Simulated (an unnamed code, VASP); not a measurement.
**Fe2Ge in VASP and in the unnamed code**

```
CELL_PARAMETERS angstrom
4.13287 0.00000 0.00000
-2.06643 3.57917 0.00000
0.00000 0.00000 5.00875
ATOMIC_POSITIONS crystal
Ge 0.33333 0.66667 0.75000
Ge 0.66667 0.33333 0.25000
Fe 0.33333 0.66667 0.25000
Fe 0.66667 0.33333 0.75000
Fe 0.00000 0.00000 0.50000
Fe 0.00000 0.00000 0.00000
```

Alike in both runs: task single point; functional PBEsol; k mesh 8 × 8 × 6; occupations fermi-dirac, width 0.05 eV; collinear spin.

|  | VASP | unnamed code |
| --- | --- | --- |
| version | VASP 6.6.1 | unnamed code |
| potentials or method | VASP PAW PBE potentials, release 64 (Ge_d, Fe) | unnamed-code PAW |
| plane-wave cutoff (eV) | 520 | 420 |
| valence electrons in the cell | 60 | 92 |

|  | VASP | unnamed code | unnamed code less VASP |
| --- | --- | --- | --- |
| gap on the k mesh at the Fermi level (eV) | none | none | - |
| pressure (GPa) | -8.7 | -9.1 | -0.37 |
| traceless stress, the component that is largest in VASP (GPa) | 0.14 | 0.25 | +0.107 |
| net moment per atom (μB) | 1.27 | 1.27 | -0.003 |
| size of the moment on the site where the two differ most (μB) | 0.08 | 0.06 | -0.027 |

VASP's potentials were made for PBE, not for PBEsol. Site moments also hang on the region over which each program counts them. A gap of «none» marks a metal or a gap that the smearing closes. VASP's potentials hold 60 valence electrons a cell and the unnamed code's 92, so a difference there can come from the potentials and not from the codes.

Cost of the runs:

|  | VASP | unnamed code |
| --- | --- | --- |
| wall time | not given | 39 s |
| run on | 1 core | 1 thread |
| processor | virtual AMD Turin | Intel Xeon at 2.3 GHz |
| launch command | `mpirun -np 1 vasp_std > vasp.out` | `dft run input.yaml --threads 1 --pin off --max-ram 3584MiB --backend cpu --events-out ev --progress --plain --runs-dir out` |

Each run was timed once on a host shared with other jobs, which can slow it. A run may also have computed things that aren't shown. The unnamed code was a development build. These times show the scale of the cost.
